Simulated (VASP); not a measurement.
# AlTc12 in VASP: a series of runs

AlTc12 is run at these levels: PBE; tasks: single point.

Everything below comes from runs of VASP 6.6.1. Logs are shortened: lines on timing, memory, paths and dates and some standing lists are left out, and cuts for length are marked.

## 1. The cell of the first run

The cell holds a slab with vacuum, 13 atoms: a = 5.480 Å, b = 5.480 Å, c = 15.395 Å, α = 90.00°, β = 90.00°, γ = 60.00°.

## 2. Single point, PBE

Contents of INCAR:

```
SYSTEM = AlTc12
PREC     = Accurate       ! precision mode
ENCUT    = 520            ! plane-wave cutoff, eV
EDIFF    = 1E-6           ! SCF threshold, eV
ISMEAR   = 0              ! smearing method
SIGMA    = 0.1            ! smearing width, eV
LREAL    = .False.        ! projectors in reciprocal space
LASPH    = .True.         ! aspherical terms in the spheres
NELM     = 80             ! most SCF steps
ALGO     = Normal         ! electronic algorithm
ISIF     = 2              ! what is computed and relaxed
LWAVE    = .False.        ! write WAVECAR
LCHARG   = .False.        ! write CHGCAR
GGA      = PE             ! functional
NBANDS   = 92             ! bands
```

Contents of KPOINTS:

```
regular mesh
0
Gamma
  4 4 1
  0 0 0
```

Contents of POSCAR:

```
AlTc12
1.0
    5.4800000000      0.0000000000      0.0000000000
    2.7400000000      4.7458190000      0.0000000000
    0.0000000000      0.0000000000     15.3949600000
Tc Al
12 1
Direct
    0.0000000000      0.0000000000      0.0649563234
    0.5000000000      0.0000000000      0.0649563234
   -0.0000000527      0.5000001054      0.0649563234
    0.4999999473      0.5000001054      0.0649563234
   -0.1638438808      0.3282581995      0.1997143221
    0.3321813444      0.3359205229      0.2036150792
   -0.1692484911      0.8379969822      0.2015894163
    0.3313860098      0.8376236009      0.2016276106
    0.0052696512     -0.0110195943      0.3457084007
    0.4961022633      0.0062889040      0.3420078389
   -0.0148027218      0.4984313561      0.3400014680
    0.5173624077      0.4975653307      0.3400229036
    0.2647601312      0.4711848471      0.4703758893
```

Potentials or basis: VASP PAW PBE potentials, release 64 (Tc_pv, Al).

Launch:

```sh
$ cat potpaw_PBE.64/Tc_pv/POTCAR potpaw_PBE.64/Al/POTCAR > POTCAR
$ mpirun -np 1 vasp_std > vasp.out
```

OUTCAR:

```text
SYSTEM = AlTc12
   PREC = Accurate
   ENCUT = 520
   EDIFF = 1E-6
   ISMEAR = 0
   LREAL = .False.
   LASPH = .True.
   NELM = 80
   ISIF = 2
   GGA = PE

 ion  position               nearest neighbor table
   1  0.000  0.000  0.065-   5 2.59   7 2.63   8 2.63   4 2.74   3 2.74   2 2.74   2 2.74   3 2.74
                             4 2.74
   2  0.500  0.000  0.065-   7 2.62   8 2.63   6 2.66   3 2.74   4 2.74   1 2.74   1 2.74   4 2.74
                             3 2.74
   3  1.000  0.500  0.065-   5 2.62   7 2.65   6 2.65   2 2.74   1 2.74   4 2.74   4 2.74   1 2.74
                             2 2.74
   4  0.500  0.500  0.065-   5 2.62   8 2.64   6 2.65   1 2.74   2 2.74   3 2.74   3 2.74   2 2.74
                             1 2.74
   5  0.836  0.328  0.200-   1 2.59   3 2.62   4 2.62  12 2.64  11 2.64   8 2.70   7 2.70   6 2.74
                             6 2.74   9 2.76   7 2.78   8 2.78
   6  0.332  0.336  0.204-  10 2.64   4 2.65   3 2.65   2 2.66  12 2.67  11 2.67   7 2.73   8 2.73
                             5 2.74   5 2.74   8 2.75   7 2.75
   7  0.831  0.838  0.202-   2 2.62   1 2.63   3 2.65  11 2.67  10 2.68   5 2.70   9 2.70   6 2.73
                             8 2.74   8 2.74   6 2.75   5 2.78
   8  0.331  0.838  0.202-   2 2.63   1 2.63   4 2.64  12 2.67  10 2.68   5 2.70   9 2.71   6 2.73
                             7 2.74   7 2.74   6 2.75   5 2.78
   9  0.005  0.989  0.346-   7 2.70   8 2.71  12 2.73  10 2.74  11 2.74  10 2.74  11 2.75  12 2.75
                             5 2.76  13 3.12
  10  0.496  0.006  0.342-   6 2.64   8 2.68   7 2.68  12 2.73  11 2.73   9 2.74   9 2.74  11 2.75
                            12 2.75  13 2.96
  11  0.985  0.498  0.340-  13 2.48  12 2.57   5 2.64   6 2.67   7 2.67  10 2.73   9 2.74   9 2.75
                            10 2.75  12 2.91
  12  0.517  0.498  0.340-  13 2.48  11 2.57   5 2.64   6 2.67   8 2.67  10 2.73   9 2.73  10 2.75
                             9 2.75  11 2.91
  13  0.265  0.471  0.470-  12 2.48  11 2.48  10 2.96   9 3.12

  LATTYP: Found a hexagonal cell.
 ALAT       =     5.4799998158
 C/A-ratio  =     2.8092993645

  Lattice vectors:

 A1 = (  -2.7400000000,  -4.7458190000,   0.0000000000)
 A2 = (   5.4800000000,   0.0000000000,   0.0000000000)
 A3 = (   0.0000000000,   0.0000000000,  15.3949600000)

Analysis of symmetry for initial positions (statically):
=====================================================================
 Subroutine PRICEL returns:
 Original cell was already a primitive cell.

 Routine SETGRP: Setting up the symmetry group for a
 hexagonal supercell.

 Subroutine GETGRP returns: Found  1 space group operations
 (whereof  1 operations were pure point group operations)
 out of a pool of 24 trial point group operations.

The static configuration has the point symmetry C_1 .

Analysis of symmetry for dynamics (positions and initial velocities):
=====================================================================
 Subroutine PRICEL returns:
 Original cell was already a primitive cell.

 Routine SETGRP: Setting up the symmetry group for a
 hexagonal supercell.

 Subroutine GETGRP returns: Found  1 space group operations
 (whereof  1 operations were pure point group operations)
 out of a pool of 24 trial point group operations.

The dynamic configuration has the point symmetry C_1 .

 Subroutine INISYM returns: Found  1 space group operations
 (whereof  1 operations are pure point group operations),
 and found     1 'primitive' translations

----------------------------------------------------------------------------------------

                                     Primitive cell

  volume of cell :     400.3781

  direct lattice vectors                    reciprocal lattice vectors
     5.480000000  0.000000000  0.000000000     0.182481752 -0.105355893  0.000000000
     2.740000000  4.745819000  0.000000000     0.000000000  0.210711787  0.000000000
     0.000000000  0.000000000 15.394960000     0.000000000  0.000000000  0.064956323

  length of vectors
     5.480000000  5.479999816 15.394960000     0.210711779  0.210711787  0.064956323

  position of ions in fractional coordinates (direct lattice)
     0.000000000  0.000000000  0.064956323
[... 41 lines left out ...]
     0.000000000  0.052677947  0.000000000     0.000000000  0.250000000  0.000000000
     0.000000000  0.000000000  0.064956323     0.000000000  0.000000000  1.000000000

  Length of vectors
     0.052677945  0.052677947  0.064956323

  Shift w.r.t. Gamma in fractional coordinates (k-lattice)
     0.000000000  0.000000000  0.000000000

 Subroutine IBZKPT returns following result:
 ===========================================

 Found     10 irreducible k-points:

 Following reciprocal coordinates:
            Coordinates               Weight
  0.000000  0.000000  0.000000      1.000000
  0.250000  0.000000  0.000000      2.000000
  0.250000  0.250000  0.000000      2.000000
  0.000000  0.250000  0.000000      2.000000
  0.500000  0.000000  0.000000      1.000000
  0.500000  0.500000  0.000000      1.000000
  0.000000  0.500000  0.000000      1.000000
  0.500000  0.250000  0.000000      2.000000
  0.250000  0.500000  0.000000      2.000000
 -0.250000  0.250000  0.000000      2.000000
   k-points           NKPTS =     10   k-points in BZ     NKDIM =     10   number of bands    NBANDS=     92
   number of dos      NEDOS =    301   number of ions     NIONS =     13
   total plane-waves  NPLWV = 211680
   dimension x,y,z NGX =    42 NGY =   42 NGZ =  120
   dimension x,y,z NGXF=    84 NGYF=   84 NGZF=  240
   ions per type =              12   1
   NGX,Y,Z   is equivalent  to a cutoff of  12.74, 12.74, 12.96 a.u.
   NGXF,Y,Z  is equivalent  to a cutoff of  25.48, 25.48, 25.92 a.u.
 SYSTEM =  AlTc12
   PREC   = accura    normal or accurate (medium, high low for compatibility)
   ISTART =      0    job   : 0-new  1-cont  2-samecut
   ICHARG =      2    charge: 1-file 2-atom 10-const
   ISPIN  =      1    spin polarized calculation?
   LNONCOLLINEAR =      F non collinear calculations
   LSORBIT =      F    spin-orbit coupling
   LASPH  =      T    aspherical Exc in radial PAW
   ENCUT  =  520.0 eV  38.22 Ry    6.18 a.u.  10.19 10.19 28.62*2*pi/ulx,y,z
   NELM   =     80;   NELMIN=  2; NELMDL= -5     # of ELM steps
   EDIFF  = 0.1E-05   stopping-criterion for ELM
   LREAL  =      F    real-space projection
   EDIFFG = 0.1E-04   stopping-criterion for IOM
   NSW    =      0    number of steps for IOM
   IBRION =     -1    ionic relax: 0-MD 1-quasi-New 2-CG
   NFREE  =      0    steps in history (QN), initial steepest desc. (CG)
   ISIF   =      2    stress and relaxation
   ISYM   =      2    0-nonsym 1-usesym 2-fastsym
   POTIM  = 0.5000    time-step for ionic-motion
   TEBEG  =    0.0;   TEEND  =   0.0 temperature during run
   PSTRESS=    0.0 pullay stress
   NELECT =     159.0000    total number of electrons
   NUPDOWN=      -1.0000    fix difference up-down
   EMIN   =  10.00;   EMAX   =-10.00  energy-range for DOS
   EFERMI =   0.00;   METHOD = LEGACY
   ISMEAR =     0;   SIGMA  =   0.10  broadening in eV -4-tet -1-fermi 0-gaus
   EFERMI_NEDOS =   21; number of points for ismear=-14 and -15
   IALGO  =     38    algorithm
   IMIX   =      4    mixing-type and parameters
     AMIX     =   0.40;   BMIX     =  1.00
     AMIX_MAG =   1.60;   BMIX_MAG =  1.00
  volume/ion in A,a.u.               =      30.80       207.84
  Fermi-wavevector in a.u.,A,eV,Ry     =   1.203327  2.273959 19.701190  1.447997
  Thomas-Fermi vector in A             =   2.339084
   LORBIT       =      0    0 simple, 1 ext, 2 COOP (PROOUT), +10 PAW based schemes
   GGA     = PE    functional components
   LHFCALC =     F    Hartree Fock is set to
   AEXX    =    0.0000 exact exchange contribution
   IVDW    =     0    specifies the selected vdW correction
   LEPSILON=     F    determine dielectric tensor
   LRPA    =     F    only Hartree local field effects (RPA)
 non-spin polarized calculation
 Gauss-broadening in eV      SIGMA  =   0.10
  energy-cutoff  :      520.00
  volume of cell :      400.38
 maximum number of plane-waves:     10804
 NGX is ok and might be reduce to    42

 number of electron     159.0000015 magnetization

 Free energy of the ion-electron system (eV)
  ---------------------------------------------------
  ext. energy  EPLUGINS =         0.00000000
  ---------------------------------------------------
  free energy    TOTEN  =      -119.93224380 eV

  energy without entropy =     -119.84963275  energy(sigma->0) =     -119.89093828

 E-fermi :   3.6046     XC(G=0):  -7.6756

 val. band max:        3.5771323360   @ k =   0.2500   0.5000   0.0000
 cond. band min:       3.6072449556   @ k =   0.0000   0.0000   0.0000
 fundamental gap:      0.0301126196
 Fermi energy:         3.6046423396

 k-point     1 :       0.0000    0.0000    0.0000
  band No.  band energies     occupation
      1     -35.9073      2.00000
      2     -35.8764      2.00000
      3     -35.8758      2.00000
      4     -35.8675      2.00000
      5     -35.8297      2.00000
      6     -35.8115      2.00000
[... 929 lines left out ...]
     90       4.9320      0.00000
     91       5.1507      0.00000
 [bands above 91 left out]

------------------------ aborting loop because EDIFF is reached ----------------------------------------

  FORCE on cell =-STRESS in cart. coord.  units (eV):
  Direction    XX          YY          ZZ          XY          YZ          ZX
  --------------------------------------------------------------------------------------
  -------------------------------------------------------------------------------------
  Total       -4.1507910     -7.7745698     -0.7884273     -0.0135651     -0.0004313     -0.0064654
  in kB      -16.6100582    -31.1111921     -3.1550187     -0.0542831     -0.0017258     -0.0258724
  external PRESSURE =     -16.9587564 kB  Pullay stress =       0.0000000 kB

 VOLUME and BASIS-vectors are now :
 -----------------------------------------------------------------------------
  energy-cutoff  :      520.00
  volume of cell :      400.38
      direct lattice vectors                 reciprocal lattice vectors
     5.480000000  0.000000000  0.000000000     0.182481752 -0.105355893  0.000000000
     2.740000000  4.745819000  0.000000000     0.000000000  0.210711787  0.000000000
     0.000000000  0.000000000 15.394960000     0.000000000  0.000000000  0.064956323

 POSITION                                       TOTAL-FORCE (eV/Angst)
 -----------------------------------------------------------------------------------
      0.00000      0.00000      1.00000        -0.000319     -0.007481      0.050024
      2.74000      0.00000      1.00000        -0.000814      0.038655      0.159768
      6.85000      2.37291      1.00000         0.108571     -0.014661     -0.031749
      4.11000      2.37291      1.00000        -0.106926     -0.018062     -0.032248
      5.48156      1.55785      3.07459        -0.002039     -0.000840     -0.010278
      2.74078      1.59422      3.13465        -0.001720     -0.001225     -0.003647
      6.84863      3.97698      3.10346         0.004328      0.001099     -0.005791
      4.11108      3.97521      3.10405        -0.000768      0.004199     -0.007530
      2.73868      4.69352      5.32217        -0.000519      0.002207     -0.028520
      2.73587      0.02985      5.26520         0.005753     -0.000173     -0.030894
      6.76458      2.36546      5.23431        -0.014924     -0.003153     -0.030395
      4.19848      2.36136      5.23464         0.011776     -0.000370     -0.032656
      2.74193      2.23616      7.24142        -0.002398     -0.000196      0.003916
 -----------------------------------------------------------------------------------
    total drift:                                0.000009     -0.000864     -0.000442

  FREE ENERGIE OF THE ION-ELECTRON SYSTEM (eV)
  ---------------------------------------------------
  free  energy   TOTEN  =      -119.9322438042 eV

  energy  without entropy=     -119.8496327526  energy(sigma->0) =     -119.89093828
```

Wall time 15 min (1 thread of Intel Xeon (Emerald Rapids), shared host); peak memory 0.63 GiB.

What came out:

| Item | Value |
| --- | --- |
| Free energy | -119.9322 eV |
| Largest force | 0.164 eV/Å |
| Band gap on the k mesh | zero (an odd number of electrons rules out a gap without spin polarisation) |

Forces on the atoms (eV/Å):
```
Tc   0.000 -0.007  0.050
Tc  -0.001  0.039  0.160
Tc   0.109 -0.015 -0.032
Tc  -0.107 -0.018 -0.032
Tc  -0.002 -0.001 -0.010
Tc  -0.002 -0.001 -0.004
Tc   0.004  0.001 -0.006
Tc  -0.001  0.004 -0.008
Tc  -0.001  0.002 -0.029
Tc   0.006  0.000 -0.031
Tc  -0.015 -0.003 -0.030
Tc   0.012  0.000 -0.033
Al  -0.002  0.000  0.004
```

Caveat: there is no dipole correction, which matters where the two faces differ.

(Continued in part 2 of 2.)

The gap in the log of VASP goes by the Fermi energy; the results here count the filled bands.